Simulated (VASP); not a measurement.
Write the native input for VASP 6.6.1 that does the following.

* Task: relaxation of cell and atoms
* Functional: LDA
* Potentials or basis: VASP PAW LDA potentials, release 64 (Ba_sv, Ga_d, H)
* Cutoff: 600 eV
* k mesh: 5 × 5 × 4
* Occupations: fermi-dirac, width 0.1 eV
* Spin: no spin polarisation
* Target pressure: 2 GPa
* Dipole correction: no
* Further INCAR settings: ALGO = Normal; EDIFF = 1e-07; IBRION = 2; EDIFFG = -0.005; NSW = 80; ISIF = 3

The structure of BaGa2H2 lies in POSCAR:

```
BaGa2H2
1.0
    4.5286000000      0.0000000000      0.0000000000
   -2.2643000000      3.9218800000      0.0000000000
    0.0000000000      0.0000000000      4.8991000000
Ba Ga H
1 2 2
Direct
    0.0000000000      0.0000000000      0.0000000000
    0.3333333333      0.6666666667      0.4680000000
    0.6666666667      0.3333333333      0.5320000000
    0.3333333333      0.6666666667      0.1232000000
    0.6666666667      0.3333333333      0.8768000000
```

One way to write it, as run:

INCAR

```
PREC = Accurate
ENCUT = 600
EDIFF = 1E-7
ISMEAR = -1
SIGMA = 0.1
LREAL = F
LASPH = T
NELM = 100
ALGO = Normal
ISIF = 3
LWAVE = F
LCHARG = F
IBRION = 2
NSW = 80
EDIFFG = -0.005
PSTRESS = 20.0
```

KPOINTS

```
regular mesh
0
Gamma
  5 5 4
```

Potentials or basis: VASP PAW LDA potentials, release 64 (Ba_sv, Ga_d, H).

Command:

```bash
$ cat potpaw_LDA.64/Ba_sv/POTCAR potpaw_LDA.64/Ga_d/POTCAR potpaw_LDA.64/H/POTCAR > POTCAR
$ mpirun -np 1 vasp_std > vasp.out
```

It gave:

- Relaxed volume: 15.65 Å³/atom
- Relaxed cell: a = 4.411 Å, b = 4.411 Å, c = 4.644 Å, α = 90.00°, β = 90.00°, γ = 120.00°
- Space group after relaxing (to 0.1 Å): P-3m1 (No. 164)
- Energy change on relaxing (the run minimises the enthalpy): -8.1 meV/atom
- Ionic steps: 15
- Pressure after relaxing: 2.0 GPa
- Band gap on the k mesh: zero (bands 19 and 20 overlap by 0.54 eV)

Caveat: the cell is relaxed towards a set pressure, so the run minimises the enthalpy, not the energy; spin-orbit coupling is left out, which moves the levels of the heavy elements.

It took 3.9 min on 1 thread of Intel Xeon 8481C, on a shared host, peak memory 0.24 GiB.
